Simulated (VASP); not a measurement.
**W: single point with PBE**

The system is W, a slab with vacuum.

```xyz
6
Lattice="2.7371 0.0000 0.0000 -0.9124 2.5805 0.0000 0.0000 0.0000 32.7468" Properties=species:S:1:pos:R:3 pbc="T T T"
W     2.7248    0.0087   14.8584
W     0.8979    1.3005   17.1200
W     2.7209    0.0114   19.3866
W     0.8948    1.3026   21.6487
W     2.7186    0.0131   23.9218
W     0.8935    1.3036   26.1084
```

| Quantity | Value |
| --- | --- |
| Program | VASP 6.6.1 |
| Task | single point |
| Functional | PBE |
| Potentials or basis | VASP PAW PBE potentials, release 64 (W_sv) |
| Cutoff | 400 eV |
| k mesh | 14 × 14 × 1 |
| Occupations | methfessel-paxton, width 0.1 eV |
| Spin | no spin polarisation |

| Property | Result |
| --- | --- |
| Largest force | 0.659 eV/Å |
| Band gap on the k mesh | zero (bands 42 and 43 overlap by 1.87 eV) |

Forces on the atoms (eV/Å):
```
W   -0.006  0.004  0.639
W    0.001 -0.001 -0.659
W    0.001 -0.001  0.010
W    0.001 -0.001 -0.008
W    0.002 -0.001  0.017
W    0.001 -0.001  0.001
```

Levels at points of the mesh, in eV from the Fermi level:
| k point | band 39 | band 40 | band 41 | band 42 | band 43 | band 44 | band 45 | band 46 |
| --- | --- | --- | --- | --- | --- | --- | --- | --- |
| (0.00, 0.00, 0.00) | -1.39 | -1.29 | -1.15 | -0.91 | -0.19 | -0.05 | 0.49 | 1.03 |
| (0.50, 0.00, 0.00) | -0.62 | -0.61 | 0.85 | 0.88 | 1.81 | 1.82 | 1.96 | 1.97 |
| (0.50, 0.50, 0.00) | 0.23 | 0.52 | 0.56 | 0.99 | 1.07 | 1.61 | 1.72 | 2.41 |

Run time: 22 min on 1 thread of Oxide Virtual Turin-like Processor (shared host), peak memory 0.41 GiB.

Caveat: spin-orbit coupling is left out, which moves the levels of the heavy elements.
